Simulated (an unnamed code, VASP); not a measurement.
One calculation of Zn7Cd9, two programs

File INCAR:

```
SYSTEM = Zn7Cd9
ALGO     = Normal         ! electronic algorithm
EDIFF    = 1E-6           ! SCF threshold, eV
ENCUT    = 520            ! plane-wave cutoff, eV
GGA      = PE             ! functional
ISIF     = 2              ! what is computed and relaxed
ISMEAR   = 1              ! smearing method
LASPH    = .TRUE.         ! aspherical terms in the spheres
LCHARG   = .FALSE.        ! write CHGCAR
LREAL    = Auto         
LWAVE    = .FALSE.        ! write WAVECAR
NBANDS   = 110            ! bands
NELM     = 60             ! most SCF steps
PREC     = Accurate       ! precision mode
SIGMA    = 0.1            ! smearing width, eV
```

File KPOINTS:

```
k-points
0
G
  4 4 2
  0 0 0
```

Contents of POSCAR:

```
Zn7Cd9
1.0
    5.9577400000      0.0000000000      0.0000000000
   -2.9788700000      5.1595540000      0.0000000000
    0.0000000000      0.0000000000     11.2353000000
Cd Zn
9 7
Direct
    0.1666666667      0.3333333333      0.1250000000
    0.3333333333      0.1666666667      0.3750000000
    0.3333333333      0.1666666667      0.8750000000
    0.3333333333      0.6666666667      0.3750000000
    0.8333333333      0.1666666667      0.3750000000
    0.6666666667      0.3333333333      0.6250000000
    0.6666666667      0.8333333333      0.1250000000
    0.8333333333      0.6666666667      0.3750000000
    0.6666666667      0.8333333333      0.6250000000
    0.1666666667      0.3333333333      0.6250000000
    0.1666666667      0.8333333333      0.1250000000
    0.1666666667      0.8333333333      0.6250000000
    0.3333333333      0.6666666667      0.8750000000
    0.6666666667      0.3333333333      0.1250000000
    0.8333333333      0.1666666667      0.8750000000
    0.8333333333      0.6666666667      0.8750000000
```

Input for the unnamed code:

```yaml
crystal:
  lattice:
    - [5.95774, 0.0, 0.0]
    - [-2.97887, 5.159554, 0.0]
    - [0.0, 0.0, 11.2353]
  atoms:
    - { symbol: Cd, position: [0.16666666666666666, 0.3333333333333333, 0.125] }
    - { symbol: Cd, position: [0.3333333333333333, 0.16666666666666666, 0.375] }
    - { symbol: Zn, position: [0.16666666666666666, 0.3333333333333333, 0.625] }
    - { symbol: Cd, position: [0.3333333333333333, 0.16666666666666666, 0.875] }
    - { symbol: Zn, position: [0.16666666666666666, 0.8333333333333333, 0.125] }
    - { symbol: Cd, position: [0.3333333333333333, 0.6666666666666666, 0.375] }
    - { symbol: Zn, position: [0.16666666666666666, 0.8333333333333333, 0.625] }
    - { symbol: Zn, position: [0.3333333333333333, 0.6666666666666666, 0.875] }
    - { symbol: Zn, position: [0.6666666666666666, 0.3333333333333333, 0.125] }
    - { symbol: Cd, position: [0.8333333333333333, 0.16666666666666666, 0.375] }
    - { symbol: Cd, position: [0.6666666666666666, 0.3333333333333333, 0.625] }
    - { symbol: Zn, position: [0.8333333333333333, 0.16666666666666666, 0.875] }
    - { symbol: Cd, position: [0.6666666666666666, 0.8333333333333333, 0.125] }
    - { symbol: Cd, position: [0.8333333333333333, 0.6666666666666666, 0.375] }
    - { symbol: Cd, position: [0.6666666666666666, 0.8333333333333333, 0.625] }
    - { symbol: Zn, position: [0.8333333333333333, 0.6666666666666666, 0.875] }
kpoints:
  mp_grid:
    grid: [4, 4, 2]
hamiltonian:
  xc: pbe
  pseudopotentials:
    kind: paw
scf:
  convergence:
    dr2_threshold: 1.0e-07
  occupations:
    method: cold
    width: 0.1
output:
  forces: true
  stress: true
```

Alike in both runs: task single point; functional PBE; k mesh 4 × 4 × 2; no spin polarisation.

```csv
,VASP,unnamed code
version,VASP 6.6.1,unnamed code
potentials or method,"VASP PAW PBE potentials, release 64 (Cd, Zn)","plane waves, PAW"
plane-wave cutoff (eV),520,420
occupations,"methfessel-paxton of order 1, width 0.1 eV","cold, width 0.1 eV"
valence electrons in the cell,192,264
```

VASP gave:

| Item | Value |
| --- | --- |
| pressure (GPa) | -2.9 |
| rms of the force components (eV/Å) | 0.079 |

Question: Estimate the unnamed code's values.

Answer: Pressure (GPa): -3.1; rms of the force components (eV/Å): 0.077.

VASP's potentials hold 192 valence electrons a cell and the unnamed code's 264, so a difference there can come from the potentials and not from the codes. The unnamed code's warnings: stress scf threshold loose.
